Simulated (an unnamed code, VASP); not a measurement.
Two plane-wave programs on CaO

```
Ca O
1.0
     0.00000    2.35370    2.35370
     2.35370    0.00000    2.35370
     2.35370    2.35370    0.00000
Ca O
1 1
Cartesian
  0.0000 0.0000 0.0000
  2.3537 2.3537 2.3537
```

Alike in both runs: functional LDA; k mesh 8 × 8 × 8; occupations gaussian, width 0.02 eV; no spin polarisation.

The unnamed code relaxed the structure, and its values are those at the end. VASP's run is a single point on that final structure, the one shown.

|  | VASP | unnamed code |
| --- | --- | --- |
| version | VASP 6.6.1 | unnamed code |
| potentials or method | VASP PAW LDA potentials, release 64 (Ca_sv, O_h), cutoff 910 eV | scalar-relativistic, plane waves, PAW |
| valence electrons in the cell | 16 | 16 |

```csv
,VASP,unnamed code,unnamed code less VASP
gap on the k mesh at the Fermi level (eV),3.42,3.45,+0.026
least direct gap on the mesh (eV),3.78,3.81,+0.027
```

LDA's correlation is that of Perdew and Zunger in VASP and of Perdew and Wang (1992) in the unnamed code.

Noted on VASP's run: the cutoff is short for stress, so the pressure is rough.

Time and hardware:

|  | unnamed code | VASP |
| --- | --- | --- |
| wall time | 0.88 s | not given |
| run on | 2 threads | 1 core |
| processor | Intel Xeon 6975P-C (Granite Rapids) | Intel Xeon Platinum 8488C (Sapphire Rapids) |
| launch command | `dft run input.yaml --threads 2 --pin off --max-ram 6144MiB --backend cpu --events-out ev --progress --plain --runs-dir out` | `mpirun -np 1 vasp_std > vasp.out` |

Each time is that of a single run on a shared host, so it is rough. The unnamed code's time covers its whole relaxation, of 3 steps. The unnamed code was a development build. These times show the scale of the cost.
